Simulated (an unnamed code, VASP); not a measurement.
**EuO: VASP beside the unnamed code**

Contents of INCAR:

```
SYSTEM = EuO
PREC     = Accurate       ! precision mode
ENCUT    = 600            ! plane-wave cutoff, eV
EDIFF    = 1E-6           ! SCF threshold, eV
ISMEAR   = 0              ! smearing method
SIGMA    = 0.05           ! smearing width, eV
LREAL    = .False.        ! projectors in reciprocal space
LASPH    = .True.         ! aspherical terms in the spheres
NELM     = 200            ! most SCF steps
ALGO     = Normal         ! electronic algorithm
ISIF     = 2              ! what is computed and relaxed
LWAVE    = .False.        ! write WAVECAR
LCHARG   = .False.        ! write CHGCAR
ISPIN    = 2              ! spin polarisation
MAGMOM   = 7 -7 0 0       ! initial moments
LORBIT   = 11             ! projections on sites
LMAXMIX  = 6              ! l up to which the mixer works
LDAU     = .True.         ! DFT+U
LDAUTYPE = 2            
LDAUL    = 3 -1           ! shell
LDAUU    = 6 0            ! U, eV
LDAUJ    = 0 0          
LDAUPRINT= 1            
GGA      = CA             ! functional
NBANDS   = 35             ! bands
GGA_COMPAT= .False.
```

File KPOINTS:

```
Automatic mesh
0
Gamma
  10 10 5
  0 0 0
```

The input POSCAR:

```
EuO
1.0
    0.0000000000      2.5719519658      2.5719519658
    5.1439039316      2.5719519658      2.5719519658
    5.1439039316      5.1439039316      0.0000000000
Eu O
2 2
Direct
    0.5000000000      0.5000000000      0.0000000000
    0.5000000000      0.5000000000      0.5000000000
    0.0000000000      0.0000000000      0.0000000000
    0.0000000000      0.0000000000      0.5000000000
```

Input for the unnamed code:

```yaml
crystal:
  lattice:
    - [0.0, 2.5719519658, 2.5719519658]
    - [5.1439039316, 2.5719519658, 2.5719519658]
    - [5.1439039316, 5.1439039316, 0.0]
  atoms:
    - { symbol: Eu, position: [0.5, 0.5, 0.0], spin: 7.0 }
    - { symbol: O, position: [0.0, 0.0, 0.0] }
    - { symbol: Eu, position: [0.5, 0.5, 0.5], spin: -7.0 }
    - { symbol: O, position: [0.0, 0.0, 0.5] }
basis:
  ecutwfc: 420
  ecutrho_ratio: 4
kpoints:
  mp_grid: { grid: [10, 10, 5] }
hamiltonian:
  xc: lda
  hubbard: { sites: [{ species: Eu, l: f, u_eff: 6.0 }] }
scf:
  occupations: { method: gaussian, width: 0.05 }
  lower_state_search: "off"
output:
  forces: true
  stress: true
  eigenvalues: true
  populations: true
  hubbard: { sites: [{ species: Eu, l: f }] }
magnetization:
  spin_polarized: true
checkpoint:
  read: start.run
  write: ck
  compress: false
  write_wavefunctions: false
  write_every: 100000
```

Alike in both runs: task single point; functional LDA; k mesh 10 × 10 × 5; occupations gaussian, width 0.05 eV; collinear spin; Hubbard terms Eu f U = 6.0 eV.

```csv
,VASP,unnamed code
version,VASP 6.6.1,unnamed code
potentials or method,"VASP PAW PBE potentials, release 64 (Eu, O)","scalar-relativistic, plane waves, PAW"
plane-wave cutoff (eV),600,420
valence electrons in the cell,46,46
```

The unnamed code gave:

```
gap on the k mesh at the Fermi level (eV)                     : 0.65
least direct gap on the mesh (eV)                             : 0.65
pressure (GPa)                                                : -6.5
net moment per atom (μB)                                      : 0.00
size of the moment on the site where the two differ most (μB) : 6.73
```

Q: Estimate VASP's values.

A: gap on the k mesh at the Fermi level (eV): 0.22; least direct gap on the mesh (eV): 0.22; pressure (GPa): -6.8; net moment per atom (μB): 0.00; size of the moment on the site where the two differ most (μB): 6.71.

VASP's potentials were made for PBE, not for LDA. LDA's correlation is that of Perdew and Zunger in VASP and of Perdew and Wang (1992) in the unnamed code. Site moments also hang on the region over which each program counts them. The programs project onto different local orbitals, so the same U acts differently, and such runs can settle in different states. The unnamed code's warnings: stability check not made.

Neither program's run includes spin-orbit coupling.

How long it took:

|  | VASP | unnamed code |
| --- | --- | --- |
| wall time | not given | 21 s |
| run on | 1 core | 4 threads |
| processor | virtual AMD Turin | Intel Xeon at 2.5 GHz (Skylake/Cascade Lake) |
| launch command | `mpirun -np 1 vasp_std > vasp.out` | `dft run input.yaml --threads 4 --pin off --max-ram 9216MiB --backend cpu --events-out ev --progress --plain --runs-dir out` |

Each time is that of a single run on a shared host, so it is rough. A time includes anything else that the run computed. The unnamed code was a development build.
